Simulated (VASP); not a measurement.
A run of VASP 6.6.1 is set up as follows.

The input INCAR:

```
SYSTEM = Lu
ALGO     = Normal         ! electronic algorithm
EDIFF    = 1E-8           ! SCF threshold, eV
ENCUT    = 520            ! plane-wave cutoff, eV
GGA      = PE             ! functional
ISIF     = 2              ! what is computed and relaxed
ISMEAR   = -1             ! smearing method
LASPH    = .TRUE.         ! aspherical terms in the spheres
LCHARG   = .FALSE.        ! write CHGCAR
LEFG     = .TRUE.       
LREAL    = .FALSE.        ! projectors in reciprocal space
LWAVE    = .FALSE.        ! write WAVECAR
NBANDS   = 32             ! bands
NELM     = 80             ! most SCF steps
PREC     = Accurate       ! precision mode
SIGMA    = 0.03           ! smearing width, eV
```

KPOINTS

```
k-points
0
G
  12 12 7
  0 0 0
```

The input POSCAR:

```
Lu
1.0
    3.5180521701      0.0000000000      0.0000000000
   -1.7590260851      3.0467225512      0.0000000000
    0.0000000000      0.0000000000      5.4460843400
Lu
2
Direct
    0.3333333333      0.6666666667      0.2500000000
    0.6666666667      0.3333333333      0.7500000000
```

Potentials or basis: VASP PAW PBE potentials, release 64 (Lu).

Command:

```bash
$ cat potpaw_PBE.64/Lu/POTCAR > POTCAR
$ mpirun -np 1 vasp_std > vasp.out
```

**Question.** What does it give for the pressure?

**Answer.** 0.0 GPa.

**Question.** Estimate the band gap on the k mesh.

**Answer.** Zero (bands 25 and 26 overlap by 1.67 eV).

Stress tensor (GPa, compression positive):
```
-0.13  0.00  0.00
 0.00 -0.13  0.00
 0.00  0.00  0.28
```

Caveat: without QUAD_EFG the Cq values of the log hold for a quadrupole moment of 1 mb, not for the nuclei; spin-orbit coupling is left out, which moves the levels of the heavy elements.

Timing: the VASP run behind this (2 atoms in its input) took 2.1 min on one MPI rank of Intel Xeon Platinum 8259CL (Skylake/Cascade Lake). The host was shared, so the time is rough.
